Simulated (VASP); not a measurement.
Here is a VASP 6.6.1 calculation.

Contents of INCAR:

```
  PREC = Accurate
  ENCUT = 500
  EDIFF = 1E-6
  ISMEAR = 0
  SIGMA = 0.2
  LREAL = F
  LASPH = T
  NELM = 120
  ALGO = Normal
  ISIF = 2
  LWAVE = F
  LCHARG = F
  GGA = PE
  NBANDS = 38
  GGA_COMPAT = F
```

The input KPOINTS:

```
regular mesh
0
Gamma
  3 3 3
```

The input POSCAR:

```
BiS7
1.0
    7.4649014736      0.0000000000      0.0000000000
    0.0000000000      7.4649014736      0.0000000000
    0.0000000000      0.0000000000      7.4649014736
Bi S
1 7
Direct
    0.0000000000      0.0000000000      0.0000000000
    0.3680425983      0.0000000000      0.0000000000
    0.6319574017      0.0000000000      0.0000000000
    0.0000000000      0.3680425983      0.0000000000
    0.0000000000      0.6319574017      0.0000000000
    0.0000000000      0.0000000000      0.3680425983
    0.0000000000      0.0000000000      0.6319574017
    0.5000000000      0.5000000000      0.5000000000
```

Potentials or basis: VASP PAW PBE potentials, release 64 (Bi_d, S).

The run is started by

```bash
$ cat potpaw_PBE.64/Bi_d/POTCAR potpaw_PBE.64/S/POTCAR > POTCAR
$ mpirun -np 1 vasp_std > vasp.out
```

**Question.** Predict the pressure.

**Answer.** 0.2 GPa.

**Question.** Estimate the band gap on the k mesh.

**Answer.** Zero (an odd number of electrons rules out a gap without spin polarisation).

**Question.** Predict the largest force.

**Answer.** 0.184 eV/Å.

Forces on the atoms (eV/Å):
```
Bi   0.000  0.000  0.000
S    0.184  0.000  0.000
S   -0.184  0.000  0.000
S    0.000  0.184  0.000
S    0.000 -0.184  0.000
S    0.000  0.000  0.184
S    0.000  0.000 -0.184
S    0.000  0.000  0.000
```

Caveat: spin-orbit coupling is left out, which moves the levels of the heavy elements; an odd number of electrons without spin polarisation forces a metal; a magnetic or distorted state may lie lower.

Timing: the PBE single point behind this (8 atoms in its input) took 89 s on one MPI rank of Intel Xeon 8481C. The host was shared, so the time is rough.
